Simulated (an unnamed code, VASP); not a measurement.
SiC in VASP and in the unnamed code

Contents of POSCAR:

```
SiC
1.0
    0.0000000000      1.8594431447      1.8594431447
    1.8594431447      0.0000000000      1.8594431447
    1.8594431447      1.8594431447      0.0000000000
Si C
1 1
Direct
    0.0000000000      0.0000000000      0.0000000000
    0.5000000000      0.5000000000      0.5000000000
```

Contents of INCAR.step1:

```
SYSTEM = SiC
PREC = Accurate
ENCUT = 520
EDIFF = 1E-5
ISMEAR = 0
SIGMA = 0.05
LREAL = .False.
LASPH = .True.
NELM = 60
ALGO = Normal
ISIF = 2
LWAVE = .True.
LCHARG = .False.
GGA = PE
NBANDS = 11
```

File INCAR.step2:

```
SYSTEM = SiC
PREC = Accurate
ENCUT = 520
EDIFF = 1E-6
ISMEAR = 0
SIGMA = 0.05
LREAL = .False.
LASPH = .True.
NELM = 60
ALGO = Normal
ISIF = 2
LWAVE = .False.
LCHARG = .False.
GGA = PE
LHFCALC = .True.
HFSCREEN = 0.2079
PRECFOCK = Normal
ISTART = 1
NBANDS = 11
```

File KPOINTS:

```
regular mesh
0
Gamma
  10 10 10
  0 0 0
```

Input for the unnamed code:

```yaml
crystal:
  lattice:
    - [0.0, 1.8594431447, 1.8594431447]
    - [1.8594431447, 0.0, 1.8594431447]
    - [1.8594431447, 1.8594431447, 0.0]
  atoms:
    - { symbol: Si, position: [0.0, 0.0, 0.0] }
    - { symbol: C, position: [0.5, 0.5, 0.5] }
scf:
  occupations: { method: gaussian, width: 0.05 }
output:
  forces: true
  stress: true
  eigenvalues: true
  write_density: true
  write_potential: true
  elf: true
  volumetric_format: npy
hamiltonian:
  xc: hse06
basis:
  ecutwfc: 560
kpoints:
  mp_grid: { grid: [10, 10, 10] }
```

Alike in both runs: task single point; functional HSE06; k mesh 10 × 10 × 10; occupations gaussian, width 0.05 eV; no spin polarisation.

|  | VASP | unnamed code |
| --- | --- | --- |
| version | VASP 6.6.1 | unnamed code |
| potentials or method | VASP PAW PBE potentials, release 64 (Si, C) | scalar-relativistic, plane waves, PAW |
| plane-wave cutoff (eV) | 520 | 560 |
| valence electrons in the cell | 8 | 8 |

The unnamed code gave:

| Property | Result |
| --- | --- |
| gap on the k mesh at the Fermi level (eV) | 1.96 |
| least direct gap on the mesh (eV) | 7.83 |

Q: Which values does VASP return?

A: gap on the k mesh at the Fermi level (eV): 1.93; least direct gap on the mesh (eV): 7.82.

The unnamed code's warnings: stress exchange threshold loose, stress scf threshold loose.

How long it took:

- unnamed code: 7.1 s of wall time on 8 threads of an Arm Neoverse V1, started by `dft run input.yaml --threads 8 --pin off --max-ram 16384MiB --backend cpu --events-out ev --progress --plain --runs-dir out`.

Each time is that of a single run on a shared host, so it is rough. A time includes anything else that the run computed. The unnamed code was a development build.
